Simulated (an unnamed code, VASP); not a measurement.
## InP in VASP and in the unnamed code

Contents of INCAR:

```
PREC = Accurate
ENCUT = 500
EDIFF = 1E-6
ISMEAR = 1
SIGMA = 0.1
LREAL = False
LASPH = True
NELM = 120
ALGO = Normal
ISIF = 2
LWAVE = False
LCHARG = False
GGA = PE
NBANDS = 16
GGA_COMPAT = False
```

The input KPOINTS:

```
regular mesh
0
Gamma
  3 3 3
```

File POSCAR:

```
InP
1.0
    0.0000000000      2.9305000000      2.9305000000
    2.9305000000      0.0000000000      2.9305000000
    2.9305000000      2.9305000000      0.0000000000
In P
1 1
Direct
    0.0026386731      0.0013675496     -0.0049906542
    0.2402183556      0.2449304402      0.2685003901
```

Input for the unnamed code:

```yaml
crystal:
  lattice:
    - [0.0, 2.9305, 2.9305]
    - [2.9305, 0.0, 2.9305]
    - [2.9305, 2.9305, 0.0]
  atoms:
    - { symbol: In, position: [0.0026386730795466993, 0.0013675496493899674, -0.0049906541799317585] }
    - { symbol: P, position: [0.24021835563017988, 0.24493044020035307, 0.2685003900857467] }
basis:
  ecutwfc: 550.0
kpoints:
  mp_grid:
    grid: [3, 3, 3]
hamiltonian:
  xc: pbe
  pseudopotentials:
    kind: paw
scf:
  occupations:
    method: methfessel_paxton
output:
  forces: true
```

Alike in both runs: task single point; functional PBE; k mesh 3 × 3 × 3; no spin polarisation.

|  | VASP | unnamed code |
| --- | --- | --- |
| version | VASP 6.6.1 | unnamed code |
| potentials or method | VASP PAW PBE potentials, release 64 (In_d, P), cutoff 500 eV | plane waves, PAW |
| occupations | methfessel-paxton of order 1, width 0.1 eV | methfessel-paxton of order 1 |
| valence electrons in the cell | 18 | 18 |

```csv
,VASP,unnamed code,unnamed code less VASP
rms of the force components (eV/Å),0.448,0.452,+0.0044
```

Atom by atom the forces differ by 0.006 eV/Å (rms over components).

The k mesh is coarse, so the values compare programs but aren't converged.
